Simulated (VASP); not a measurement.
# InAs (P4_322) in VASP: single point with PBE

Aim: the single point of InAs with PBE.

All numbers are computed with VASP 6.6.1; they aren't measurements. Logs are shortened: lines on timing, memory, paths and dates and some standing lists are left out, and cuts for length are marked.

### Step 1. The cell of the first run

The structure is tetragonal, space group P4_322 (No. 95). The conventional cell has a = 4.065 Å, b = 4.065 Å, c = 11.509 Å, α = 90.00°, β = 90.00°, γ = 90.00°. Within 3.8 Å of In (site symmetry 2) lie 6 As at 2.87 to 2.88 Å. Within 3.8 Å of As (site symmetry 2) lie 6 In at 2.87 to 2.88 Å.

The cell was generated, and may not be a known phase.

### Step 2. Single point, PBE

INCAR

```
PREC = Accurate
ENCUT = 520
EDIFF = 1E-6
ISMEAR = 0
SIGMA = 0.1
LREAL = F
LASPH = T
NELM = 60
ALGO = Fast
ISIF = 2
LWAVE = F
LCHARG = F
GGA = PE
NBANDS = 46
```

KPOINTS

```
Automatic mesh
0
Gamma
  10 10 4
```

POSCAR

```
InAs
1.0
    4.0647774519      0.0000000000      0.0000000000
    0.0000000000      4.0647774519      0.0000000000
    0.0000000000      0.0000000000     11.5091985222
In As
4 4
Direct
    1.0009192405      0.5000000000      0.2500000000
    0.5000000000     -0.0009192405      0.5000000000
    0.5000000000      1.0009192405      0.0000000000
   -0.0009192405      0.5000000000      0.7500000000
    0.0000000000      0.4990777380      0.5000000000
    0.5009222620      0.0000000000      0.2500000000
    0.4990777380      0.0000000000      0.7500000000
    0.0000000000      0.5009222620      0.0000000000
```

Potentials or basis: VASP PAW PBE potentials, release 64 (In_d, As).

Launch:

```
cat potpaw_PBE.64/In_d/POTCAR potpaw_PBE.64/As/POTCAR > POTCAR
mpirun -np 1 vasp_std > vasp.out
```

OUTCAR:

```text
PREC = Accurate
   ENCUT = 520
   EDIFF = 1E-6
   ISMEAR = 0
   LREAL = F
   LASPH = T
   NELM = 60
   ISIF = 2
   GGA = PE

 ion  position               nearest neighbor table
   1  0.001  0.500  0.250-   6 2.87   6 2.87   6 2.87   6 2.87   8 2.88   5 2.88
   2  0.500  0.999  0.500-   5 2.87   5 2.87   5 2.87   5 2.87   7 2.88   6 2.88
   3  0.500  0.001  0.000-   8 2.87   8 2.87   8 2.87   8 2.87   7 2.88   6 2.88
   4  0.999  0.500  0.750-   7 2.87   7 2.87   7 2.87   7 2.87   8 2.88   5 2.88
   5  0.000  0.499  0.500-   2 2.87   2 2.87   2 2.87   2 2.87   1 2.88   4 2.88
   6  0.501  0.000  0.250-   1 2.87   1 2.87   1 2.87   1 2.87   3 2.88   2 2.88
   7  0.499  0.000  0.750-   4 2.87   4 2.87   4 2.87   4 2.87   2 2.88   3 2.88
   8  0.000  0.501  0.000-   3 2.87   3 2.87   3 2.87   3 2.87   4 2.88   1 2.88

  LATTYP: Found a simple tetragonal cell.
 ALAT       =     4.0647774519
 C/A-ratio  =     2.8314461636

  Lattice vectors:

 A1 = (   4.0647774519,   0.0000000000,   0.0000000000)
 A2 = (   0.0000000000,   4.0647774519,   0.0000000000)
 A3 = (   0.0000000000,   0.0000000000,  11.5091985222)

Analysis of symmetry for initial positions (statically):
=====================================================================
 Subroutine PRICEL returns:
 Original cell was already a primitive cell.

 Routine SETGRP: Setting up the symmetry group for a
 simple tetragonal supercell.

 Subroutine GETGRP returns: Found  8 space group operations
 (whereof  2 operations were pure point group operations)
 out of a pool of 16 trial point group operations.

The static configuration has the point symmetry C_2 .
 The point group associated with its full space group is D_4 .

Analysis of symmetry for dynamics (positions and initial velocities):
=====================================================================
 Subroutine PRICEL returns:
 Original cell was already a primitive cell.

 Routine SETGRP: Setting up the symmetry group for a
 simple tetragonal supercell.

 Subroutine GETGRP returns: Found  8 space group operations
 (whereof  2 operations were pure point group operations)
 out of a pool of 16 trial point group operations.

The dynamic configuration has the point symmetry C_2 .
 The point group associated with its full space group is D_4 .

 Subroutine INISYM returns: Found  8 space group operations
[... 107 lines left out ...]
   ENCUT  =  520.0 eV  38.22 Ry    6.18 a.u.   7.56  7.56 21.40*2*pi/ulx,y,z
   NELM   =     60;   NELMIN=  2; NELMDL= -5     # of ELM steps
   EDIFF  = 0.1E-05   stopping-criterion for ELM
   LREAL  =      F    real-space projection
   EDIFFG = 0.1E-04   stopping-criterion for IOM
   NSW    =      0    number of steps for IOM
   IBRION =     -1    ionic relax: 0-MD 1-quasi-New 2-CG
   NFREE  =      0    steps in history (QN), initial steepest desc. (CG)
   ISIF   =      2    stress and relaxation
   ISYM   =      2    0-nonsym 1-usesym 2-fastsym
   POTIM  = 0.5000    time-step for ionic-motion
   TEBEG  =    0.0;   TEEND  =   0.0 temperature during run
   PSTRESS=    0.0 pullay stress
   NELECT =      72.0000    total number of electrons
   NUPDOWN=      -1.0000    fix difference up-down
   EMIN   =  10.00;   EMAX   =-10.00  energy-range for DOS
   EFERMI =   0.00;   METHOD = LEGACY
   ISMEAR =     0;   SIGMA  =   0.10  broadening in eV -4-tet -1-fermi 0-gaus
   EFERMI_NEDOS =   21; number of points for ismear=-14 and -15
   IALGO  =     68    algorithm
   IMIX   =      4    mixing-type and parameters
     AMIX     =   0.40;   BMIX     =  1.00
     AMIX_MAG =   1.60;   BMIX_MAG =  1.00
  volume/ion in A,a.u.               =      23.77       160.41
  Fermi-wavevector in a.u.,A,eV,Ry     =   1.184348  2.238094 19.084633  1.402681
  Thomas-Fermi vector in A             =   2.320564
   LORBIT       =      0    0 simple, 1 ext, 2 COOP (PROOUT), +10 PAW based schemes
   GGA     = PE    functional components
   LHFCALC =     F    Hartree Fock is set to
   AEXX    =    0.0000 exact exchange contribution
   IVDW    =     0    specifies the selected vdW correction
   LEPSILON=     F    determine dielectric tensor
   LRPA    =     F    only Hartree local field effects (RPA)
 non-spin polarized calculation
 RMM-DIIS sequential band-by-band and
 Gauss-broadening in eV      SIGMA  =   0.10
  energy-cutoff  :      520.00
  volume of cell :      190.16
 maximum number of plane-waves:      5149
   NGX = 15   NGY = 15   NGZ = 43

 number of electron      71.9999986 magnetization

 Free energy of the ion-electron system (eV)
  ---------------------------------------------------
  ext. energy  EPLUGINS =         0.00000000
  ---------------------------------------------------
  free energy    TOTEN  =       -29.30671825 eV

  energy without entropy =      -29.28047137  energy(sigma->0) =      -29.29359481

 E-fermi :   5.9199     XC(G=0): -10.1068

 val. band max:        5.9115629295   @ k =   0.4000   0.0000   0.0000
 cond. band min:       5.9377653229   @ k =   0.3000   0.1000   0.0000
 fundamental gap:      0.0262023934
 Fermi energy:         5.9198979091

 k-point     1 :       0.0000    0.0000    0.0000
  band No.  band energies     occupation
      1      -8.6413      2.00000
      2      -8.4844      2.00000
      3      -8.4844      2.00000
      4      -8.3965      2.00000
      5      -8.3802      2.00000
      6      -8.3787      2.00000
[... 1165 lines left out ...]
     45      11.4102      0.00000
     46      11.4490      0.00000

 [... further k-points ...]
[... 5 lines left out ...]
  --------------------------------------------------------------------------------------
  -------------------------------------------------------------------------------------
  Total        0.2015618      0.2015618      0.2287537      0.0000000     -0.0000000      0.0000000
  in kB        1.6982442      1.6982442      1.9273474      0.0000000     -0.0000000      0.0000000
  external PRESSURE =       1.7746119 kB  Pullay stress =       0.0000000 kB

 VOLUME and BASIS-vectors are now :
 -----------------------------------------------------------------------------
  energy-cutoff  :      520.00
  volume of cell :      190.16
      direct lattice vectors                 reciprocal lattice vectors
     4.064777452  0.000000000  0.000000000     0.246015929  0.000000000  0.000000000
     0.000000000  4.064777452  0.000000000     0.000000000  0.246015929  0.000000000
     0.000000000  0.000000000 11.509198522     0.000000000  0.000000000  0.086887023

 POSITION                                       TOTAL-FORCE (eV/Angst)
 -----------------------------------------------------------------------------------
      0.00374      2.03239      2.87730        -0.000246      0.000000     -0.000000
      2.03239      4.06104      5.75460         0.000000      0.000246     -0.000000
      2.03239      0.00374      0.00000         0.000000     -0.000246      0.000000
      4.06104      2.03239      8.63190         0.000246      0.000000     -0.000000
      0.00000      2.02864      5.75460         0.000000      0.002712     -0.000000
      2.03614      0.00000      2.87730        -0.002712      0.000000     -0.000000
      2.02864      0.00000      8.63190         0.002712      0.000000     -0.000000
      0.00000      2.03614      0.00000         0.000000     -0.002712     -0.000000
 -----------------------------------------------------------------------------------
    total drift:                               -0.000000      0.000000      0.000000

  FREE ENERGIE OF THE ION-ELECTRON SYSTEM (eV)
  ---------------------------------------------------
  free  energy   TOTEN  =       -29.3067182520 eV

  energy  without entropy=      -29.2804713741  energy(sigma->0) =      -29.29359481
```

Wall time 10 min (1 thread of Oxide Virtual Turin-like, shared host); peak memory 0.51 GiB.

What came out:

```yaml
Free_energy: -29.3067 eV
Pressure: 0.2 GPa
Band_gap_on_the_k_mesh: zero (bands 36 and 37 overlap by 2.57 eV)
```

Forces in eV/Å, atoms in the order of the input:
```
In   0.000  0.000  0.000
In   0.000  0.000  0.000
In   0.000  0.000  0.000
In   0.000  0.000  0.000
As   0.000  0.003  0.000
As  -0.003  0.000  0.000
As   0.003  0.000  0.000
As   0.000 -0.003  0.000
```

Caveat: spin-orbit coupling is left out, which moves the levels of the heavy elements.

The gap in the log of VASP goes by the Fermi energy; the results here count the filled bands.